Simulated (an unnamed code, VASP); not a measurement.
**Two plane-wave programs on VH**

Contents of INCAR:

```
SYSTEM = VH
ALGO = Normal
EDIFF = 1E-6
EDIFFG = -0.02
ENCUT = 600
GGA = PS
IBRION = 2
ISIF = 3
ISMEAR = -1
ISPIN = 2
LASPH = .True.
LCHARG = .False.
LMAXMIX = 4
LORBIT = 11
LREAL = .False.
LWAVE = .False.
MAGMOM = 1.5 0
NELM = 150
NSW = 80
PREC = Accurate
SIGMA = 0.1
```

KPOINTS

```
k-points
0
Gamma
  12 12 12
  0 0 0
```

File POSCAR:

```
VH
1.0
    0.0000000000      1.9637500000      1.9637500000
    1.9637500000      0.0000000000      1.9637500000
    1.9637500000      1.9637500000      0.0000000000
V H
1 1
Direct
    0.0000000000      0.0000000000      0.0000000000
    0.5000000000      0.5000000000      0.5000000000
```

Input for the unnamed code:

```yaml
crystal:
  lattice:
    - [0.0, 1.96375, 1.96375]
    - [1.96375, 0.0, 1.96375]
    - [1.96375, 1.96375, 0.0]
  atoms:
    - { symbol: V, position: [0.0, 0.0, 0.0], spin: 1.5 }
    - { symbol: H, position: [0.5, 0.5, 0.5], spin: 0.0 }
kpoints:
  mp_grid:
    grid: [12, 12, 12]
hamiltonian:
  xc: pbesol
  dispersion: none
magnetization:
  spin_polarized: true
scf:
  convergence:
    dr2_threshold: 1.0e-09
  occupations:
    method: fermi_dirac
    width: 0.1
relax:
  f_tol: 0.02
  max_steps: 60
  cell: {}
```

Alike in both runs: task relaxation of cell and atoms; functional PBEsol; k mesh 12 × 12 × 12; occupations fermi-dirac, width 0.1 eV; collinear spin.

|  | VASP | unnamed code |
| --- | --- | --- |
| version | VASP 6.6.1 | unnamed code |
| potentials or method | VASP PAW PBE potentials, release 64 (V_sv, H), cutoff 600 eV | plane waves, PAW |
| valence electrons in the cell | 14 | 14 |

|  | VASP | unnamed code | unnamed code less VASP |
| --- | --- | --- | --- |
| net moment per atom (μB) | 0.00 | 0.00 | 0.000 |
| relaxed volume (Å³/atom) | 7.44 | 7.43 | -0.005 |
| relaxed length of the cell vector where the two differ most in proportion (Å) | 2.760 | 2.760 | -0.0007 |

VASP's potentials were made for PBE, not for PBEsol. The unnamed code's warnings: seeded moment not kept, stress scf threshold loose.
